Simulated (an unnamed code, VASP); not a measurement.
One calculation of SrGaSnH, two programs

```
Sr Ga Sn H
1.0
     4.48290    0.00000    0.00000
    -2.24145    3.88231    0.00000
     0.00000    0.00000    5.19120
Sr Ga Sn H
1 1 1 1
Direct
  0.00000 0.00000 0.00000
  0.66667 0.33333 0.60060
  0.33333 0.66667 0.45210
  0.66667 0.33333 0.93660
```

Alike in both runs: task electric field gradients; functional LDA; k mesh 7 × 7 × 5; occupations fermi-dirac, width 0.03 eV; no spin polarisation.

```csv
,VASP,unnamed code
version,VASP 6.6.1,unnamed code
potentials or method,"VASP PAW LDA potentials, release 64 (Sr_sv, Ga_d, Sn_d, H), cutoff 400 eV","all-electron PAW with datasets made for the crystal, scalar-relativistic"
```

```csv
,VASP,unnamed code,unnamed code less VASP
rms of the force components (eV/Å),0.035,0.036,+0.0007
size of Vzz on the site where it differs most (V/Å²),97.7,105.9,+8.12
```

LDA's correlation is that of Perdew and Zunger in VASP and of Perdew and Wang (1992) in the unnamed code. Atom by atom the forces differ by 0.004 eV/Å (rms over components). The unnamed code ran all-electron here, and VASP with PAW potentials.

Run times:

|  | VASP | unnamed code |
| --- | --- | --- |
| wall time | not given | 30 s |
| run on | 1 core | 1 thread |
| processor | Intel Xeon Platinum 8375C (Ice Lake) | Intel Xeon 6975P-C (Granite Rapids) |
| launch command | `mpirun -np 1 vasp_std > vasp.out` | `dft run input.yaml --threads 1 --pin off --max-ram 4096MiB --backend cpu --events-out ev --progress --plain --runs-dir out` |

Each time is that of a single run on a host shared with other jobs, which can slow it. A run may also have computed things that aren't shown. The unnamed code was a development build. These times show the scale of the cost.
